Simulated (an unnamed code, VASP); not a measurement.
# ScHO2 in VASP and in the unnamed code

INCAR

```
SYSTEM = ScHO2
PREC = Accurate
ENCUT = 520
EDIFF = 1E-6
ISMEAR = 0
SIGMA = 0.05
LREAL = .False.
LASPH = .True.
NELM = 100
ALGO = Normal
ISIF = 2
LWAVE = .False.
LCHARG = .False.
GGA = PS
NBANDS = 20
```

KPOINTS

```
Automatic mesh
0
Gamma
  9 9 9
  0 0 0
```

POSCAR

```
ScHO2
1.0
    1.6165890435      0.9333381194      4.5309241552
   -1.6165890435      0.9333381194      4.5309241552
    0.0000000000     -1.8666762389      4.5309241552
Sc H O
1 1 2
Direct
   -0.0972429135      0.0098993943      0.0491162007
    0.5000000000      0.5000000000      0.5000000000
    0.5897010000      0.5897010000      0.5897010000
    0.4102990000      0.4102990000      0.4102990000
```

Input for the unnamed code:

```yaml
crystal:
  lattice:
    - [1.6165890435, 0.9333381194, 4.5309241552]
    - [-1.6165890435, 0.9333381194, 4.5309241552]
    - [0.0, -1.8666762389, 4.5309241552]
  atoms:
    - { symbol: Sc, position: [-0.0972429135, 0.0098993943, 0.0491162007] }
    - { symbol: H, position: [0.5, 0.5, 0.5] }
    - { symbol: O, position: [0.589701, 0.589701, 0.589701] }
    - { symbol: O, position: [0.410299, 0.410299, 0.410299] }
basis:
  ecutwfc: 420
kpoints:
  mp_grid: { grid: [9, 9, 9] }
hamiltonian:
  xc: pbesol
scf:
  occupations: { method: gaussian, width: 0.05 }
output:
  forces: true
  stress: true
  eigenvalues: true
```

Change from the starting cell: all Sc atoms moved -0.300 Å, as atom 1 along Cartesian [1 1 1].

Alike in both runs: task single point; functional PBEsol; k mesh 9 × 9 × 9; occupations gaussian, width 0.05 eV; no spin polarisation.

|  | VASP | unnamed code |
| --- | --- | --- |
| version | VASP 6.6.1 | unnamed code |
| potentials or method | VASP PAW PBE potentials, release 64 (Sc_sv, H, O) | scalar-relativistic, plane waves, PAW |
| plane-wave cutoff (eV) | 520 | 420 |
| valence electrons in the cell | 24 | 24 |

VASP gave:

| Quantity | Value |
| --- | --- |
| gap on the k mesh at the Fermi level (eV) | 4.03 |
| least direct gap on the mesh (eV) | 4.54 |
| pressure (GPa) | 0.7 |
| traceless stress, the component that is largest in VASP (GPa) | 6.51 |
| rms of the force components (eV/Å) | 1.139 |

Question: Which values does the unnamed code return?

Answer: gap on the k mesh at the Fermi level (eV): 4.05; least direct gap on the mesh (eV): 4.56; pressure (GPa): -0.1; traceless stress, the component that is largest in VASP (GPa): 6.34; rms of the force components (eV/Å): 1.114.

VASP's potentials were made for PBE, not for PBEsol. Atom by atom the forces differ by 0.037 eV/Å (rms over components).
